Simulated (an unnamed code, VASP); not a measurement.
Two plane-wave programs on Sr3Ta2O

```
Sr Ta O
1.0
     5.61672    0.00000    0.00000
    -2.80836    4.86423    0.00000
     0.00000    0.00000    5.91025
Sr Ta O
3 2 1
Direct
  0.00000 0.00000 0.50000
  0.33333 0.66667 0.00000
  0.33333 0.66667 0.50000
  0.66667 0.33333 0.29753
  0.66667 0.33333 0.70247
  0.00000 0.00000 0.00000
```

Change from the starting cell: species swapped into the Eu2Si3Au type (P-6m2, No. 187).

Alike in both runs: functional PBE; k mesh 6 × 6 × 4; occupations gaussian, width 0.1 eV; collinear spin.

The unnamed code relaxed the structure, and its values are those at the end. VASP's run is a single point on that final structure, the one shown.

|  | VASP | unnamed code |
| --- | --- | --- |
| version | VASP 6.6.1 | unnamed code |
| potentials or method | VASP PAW PBE potentials, release 64 (Sr_sv, Ta_pv, O) | scalar-relativistic, plane waves, PAW |
| plane-wave cutoff (eV) | 520 | 420 |
| valence electrons in the cell | 58 | 62 |

|  | VASP | unnamed code | unnamed code less VASP |
| --- | --- | --- | --- |
| gap on the k mesh at the Fermi level (eV) | none | none | - |
| pressure (GPa) | 0.1 | 0.0 | -0.16 |
| rms of the force components (eV/Å) | 0.015 | 0.004 | -0.0109 |
| net moment per atom (μB) | 0.06 | 0.06 | 0.000 |
| size of the moment on the site where the two differ most (μB) | 0.16 | 0.11 | -0.048 |

Site moments also hang on the region over which each program counts them. A gap of «none» marks a metal or a gap that the smearing closes. VASP's potentials hold 58 valence electrons a cell and the unnamed code's 62, so a difference there can come from the potentials and not from the codes.

Neither program's run includes spin-orbit coupling.

Time and hardware:

- unnamed code: 128 s of wall time on 1 thread of an Intel Xeon Platinum 8375C (Ice Lake), started by `dft run input.yaml --threads 1 --pin off --max-ram 2560MiB --backend cpu --events-out ev --progress --plain --runs-dir out`.

Each time is that of a single run on a host shared with other jobs, which can slow it. The unnamed code's time covers its whole relaxation, of 4 steps. The unnamed code was a development build. These times show the scale of the cost.
